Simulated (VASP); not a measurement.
Write the native input for VASP 6.6.1 that does the following.

```yaml
Task: single point
Functional: r2SCAN
Potentials_or_basis: VASP PAW PBE potentials, release 64 (Zn, S)
Cutoff: 520 eV
k_mesh: 6 × 6 × 6
Occupations: gaussian, width 0.05 eV
Spin: no spin polarisation
Dipole_correction: no
Further_INCAR_settings: ALGO = Normal; EDIFF = 1e-06; NBANDS = 36
```

ZnS:

```
Zn S
1.0
     1.90363    1.09906    9.35413
    -1.90363    1.09906    9.35413
     0.00000   -2.19812    9.35413
Zn S
3 3
Direct
  0.99998 0.99998 0.99998
  0.22228 0.22228 0.22228
  0.44458 0.44458 0.44458
  0.07970 0.07970 0.07970
  0.52427 0.52427 0.52427
  0.30183 0.30183 0.30183
```

This cell differs from its parent crystal: all S atoms moved -0.100 Å, as atom 4 along Cartesian [0 0 1].

The input as run:

POSCAR

```
ZnS
1.0
    1.9036300238      1.0990613067      9.3541347981
   -1.9036300238      1.0990613067      9.3541347981
    0.0000000000     -2.1981226134      9.3541347981
Zn S
3 3
Direct
    0.9999789175      0.9999789175      0.9999789175
    0.2222813884      0.2222813884      0.2222813884
    0.4445836769      0.4445836769      0.4445836769
    0.0796984801      0.0796984801      0.0796984801
    0.5242650269      0.5242650269      0.5242650269
    0.3018280508      0.3018280508      0.3018280508
```

INCAR.step1

```
PREC = Accurate ; ENCUT = 520
ISMEAR = 0 ; SIGMA = 0.05
LREAL = F ; LASPH = T
NELM = 100 ; NBANDS = 36
GGA = PE ; ALGO = Normal
EDIFF = 1E-4 ; LWAVE = T
LCHARG = F
```

INCAR.step2

```
PREC = Accurate ; ENCUT = 520
EDIFF = 1E-6 ; ISMEAR = 0
SIGMA = 0.05 ; LREAL = F
LASPH = T ; NELM = 100
ALGO = Normal ; ISIF = 2
LWAVE = F ; LCHARG = F
METAGGA = R2SCAN ; LMIXTAU = T
NBANDS = 36 ; ISTART = 1
```

KPOINTS

```
regular mesh
0
Gamma
  6 6 6
```

Potentials or basis: VASP PAW PBE potentials, release 64 (Zn, S).

Launch:

```console
$ cat potpaw_PBE.64/Zn/POTCAR potpaw_PBE.64/S/POTCAR > POTCAR
$ cp INCAR.step1 INCAR
$ mpirun -np 1 vasp_std > vasp.out
$ cp INCAR.step2 INCAR
$ mpirun -np 1 vasp_std > vasp.out
```

It gave:

The pressure is 0.5 GPa and the largest force is 0.764 eV/Å. The band gap on the k mesh is 2.71 eV.

Caveat: the cell differs from its parent crystal (all S atoms moved -0.100 Å, as atom 4 along Cartesian [0 0 1]); the stress differs along the axes, from -1 to 4 GPa; the PAW data sets were made with another functional, which shifts forces and pressure a little.

Wall time 32 min on 1 thread of Intel(R) Xeon(R) 6975P-C (Granite Rapids), on a shared host, peak memory 0.85 GiB.
